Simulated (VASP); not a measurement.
Ge:

```
Ge
1.0
     2.76118    0.00000    0.00000
     0.00000    2.76118    0.00000
     0.00000    0.00000    2.65816
Ge
1
Direct
  0.50000 0.50000 0.50000
```

```yaml
Program: VASP 6.6.1
Task: relaxation of cell and atoms
Functional: PBE
Potentials_or_basis: VASP PAW PBE potentials, release 64 (Ge_d)
Cutoff: 600 eV
k_mesh: 20 × 20 × 20
Occupations: gaussian, width 0.1 eV
Spin: no spin polarisation
```

At the start: pressure -1.0 GPa; volume 20.27 Å³/atom.

**Question.** How do energy, volume and symmetry change on relaxing?

**Answer.** Over 8 steps the energy falls by 6.2 meV/atom and the volume is 19.93 Å³/atom (-1.7 %); space group P4/mmm (No. 123, to 0.1 Å) before, Pm-3m (No. 221, to 0.1 Å).

The path:
| step | energy change (eV) | largest force (eV/Å) | pressure (GPa) | volume (Å³) |
| --- | --- | --- | --- | --- |
| 1 | 0.0000 | 0.0000 | -1.04 | 20.27 |
| 2 | -0.0047 | 0.0000 | 0.28 | 19.88 |
| 3 | -0.0051 | 0.0000 | 1.05 | 19.67 |
| 4 | -0.0052 | 0.0000 | 0.65 | 19.74 |
| 5 | -0.0052 | 0.0000 | 0.77 | 19.73 |
| 6 | -0.0062 | 0.0000 | 0.05 | 19.91 |
| 7 | -0.0062 | 0.0000 | 0.07 | 19.91 |
| 8 | -0.0062 | 0.0000 | 0.01 | 19.93 |

Final structure:
```
CELL_PARAMETERS angstrom
2.71123 0.00000 0.00000
0.00000 2.71123 0.00000
0.00000 0.00000 2.71101
ATOMIC_POSITIONS crystal
Ge 0.50000 0.50000 0.50000
```

Timing: the PBE cell relaxation behind this took 11 min of wall time on one MPI rank of Intel Xeon 8259CL. Launch command: `mpirun -np 1 vasp_std > vasp.out`. The host was shared with other jobs, which can slow a run.
